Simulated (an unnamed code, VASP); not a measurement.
**One calculation of Ni2Ru, two programs**

```
Ni Ru
1.0
     0.00000    2.51295    2.51295
     2.51295    0.00000    2.51295
     2.51295    2.51295    0.00000
Ni Ru
2 1
Direct
  0.25000 0.25000 0.25000
  0.75000 0.75000 0.75000
  0.00000 0.00000 0.00000
```

Alike in both runs: task relaxation of cell and atoms; functional PBE; k mesh 6 × 6 × 6; occupations gaussian, width 0.1 eV; no spin polarisation.

```csv
,VASP,unnamed code
version,VASP 6.6.1,unnamed code
potentials or method,"VASP PAW PBE potentials, release 64 (Ni, Ru_pv), cutoff 600 eV","scalar-relativistic, plane waves, PAW"
valence electrons in the cell,34,52
```

The unnamed code gave:

```
gap on the k mesh at the Fermi level, each at its own relaxed structure (eV) : none
relaxed volume (Å³/atom)                                                     : 14.50
relaxed cell length with the largest relative difference (Å)                 : 3.947
```

Q: Which values does VASP return?

A: gap on the k mesh at the Fermi level, each at its own relaxed structure (eV): none; relaxed volume (Å³/atom): 14.48; relaxed cell length with the largest relative difference (Å): 3.946.

A gap of «none» marks a metal or a gap that the smearing closes. VASP's potentials hold 34 valence electrons a cell and the unnamed code's 52, so a difference there can come from the potentials and not from the codes.

The k mesh is coarse, so the values compare programs but aren't converged. Noted on VASP's run: the volume moved by over 15 %.

Run times:

|  | VASP | unnamed code |
| --- | --- | --- |
| wall time | not given | 10 s |
| run on | 1 core | 1 thread |
| processor | Intel Xeon 6975P-C (Granite Rapids) | Arm Neoverse V2 |
| launch command | `mpirun -np 1 vasp_std > vasp.out` | `dft run input.yaml --threads 1 --pin off --max-ram 2560MiB --backend cpu --events-out ev --progress --plain --runs-dir out` |

Each run was timed once on a host shared with other jobs, which can slow it. The unnamed code's time covers its whole relaxation, of 9 steps. The unnamed code was a development build. These times show the scale of the cost.
